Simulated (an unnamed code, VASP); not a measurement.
Two plane-wave programs on HfMnN2

```
CELL_PARAMETERS angstrom
2.73035 -3.80994 0.00000
2.73035 3.80994 0.00000
0.00000 0.00000 3.05147
ATOMIC_POSITIONS crystal
Hf 0.50000 0.50000 0.00000
Mn 0.00000 0.00000 0.00000
N 0.77842 0.22158 0.00000
N 0.22158 0.77842 0.00000
```

Alike in both runs: functional PBE; k mesh 4 × 4 × 6; occupations gaussian, width 0.1 eV; collinear spin.

The unnamed code relaxed the structure, and its values are those at the end. VASP's run is a single point on that final structure, the one shown.

|  | VASP | unnamed code |
| --- | --- | --- |
| version | VASP 6.6.1 | unnamed code |
| potentials or method | VASP PAW PBE potentials, release 64 (Hf_pv, Mn_pv, N) | scalar-relativistic, plane waves, PAW |
| plane-wave cutoff (eV) | 520 | 420 |
| valence electrons in the cell | 33 | 51 |

|  | VASP | unnamed code | unnamed code less VASP |
| --- | --- | --- | --- |
| gap on the k mesh at the Fermi level (eV) | none | none | - |
| pressure (GPa) | -0.3 | 0.0 | +0.35 |
| rms of the force components (eV/Å) | 0.049 | 0.002 | -0.0471 |
| net moment per atom (μB) | 0.27 | 0.27 | +0.002 |
| size of the moment on the site where the two differ most (μB) | 1.42 | 1.12 | -0.303 |

Site moments also hang on the region over which each program counts them. A gap of «none» marks a metal or a gap that the smearing closes. VASP's potentials hold 33 valence electrons a cell and the unnamed code's 51, so a difference there can come from the potentials and not from the codes.

Spin-orbit coupling is off throughout.

How long it took:

- unnamed code: 39 s of wall time on 1 thread of an Intel Xeon Platinum 8259CL (Skylake/Cascade Lake), started by `dft run input.yaml --threads 1 --pin off --max-ram 2560MiB --backend cpu --events-out ev --progress --plain --runs-dir out`.

Each time is that of a single run on a shared host, so it is rough. The unnamed code's time covers its whole relaxation, of 4 steps. The unnamed code was a development build. These times show the scale of the cost.
